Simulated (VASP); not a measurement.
A run of VASP 6.6.1 is set up as follows.

File INCAR:

```
SYSTEM = Si
PREC = Accurate
ENCUT = 500
EDIFF = 1E-6
ISMEAR = 0
SIGMA = 0.02
LREAL = .FALSE.
LASPH = .TRUE.
NELM = 120
ALGO = Normal
ISIF = 2
LWAVE = .FALSE.
LCHARG = .TRUE.
GGA = CA
LELF = .TRUE.
LVHAR = .TRUE.
NBANDS = 11
GGA_COMPAT = .FALSE.
```

KPOINTS

```
Automatic mesh
0
G
  12 12 12
  0 0 0
```

POSCAR

```
Si
1.0
    0.0000000000      2.7007329269      2.7007329269
    2.7007329269      0.0000000000      2.7007329269
    2.7007329269      2.7007329269      0.0000000000
Si
2
Direct
    0.0000000000      0.0000000000      0.0000000000
    0.2500000000      0.2500000000      0.2500000000
```

Potentials or basis: VASP PAW LDA potentials, release 64 (Si).

Run with:

```bash
$ cat potpaw_LDA.64/Si/POTCAR > POTCAR
$ mpirun -np 1 vasp_std > vasp.out
```

Problem. Estimate the pressure.

Solution. 0.1 GPa.

Problem. Estimate the band gap on the k mesh.

Solution. 0.44 eV (least direct gap 2.53 eV).

A k mesh can miss the band edges.

Run time: the LDA single point behind this (2 atoms in its input) took 18 s on one MPI rank of Intel Xeon 8481C. The host was shared with other jobs.
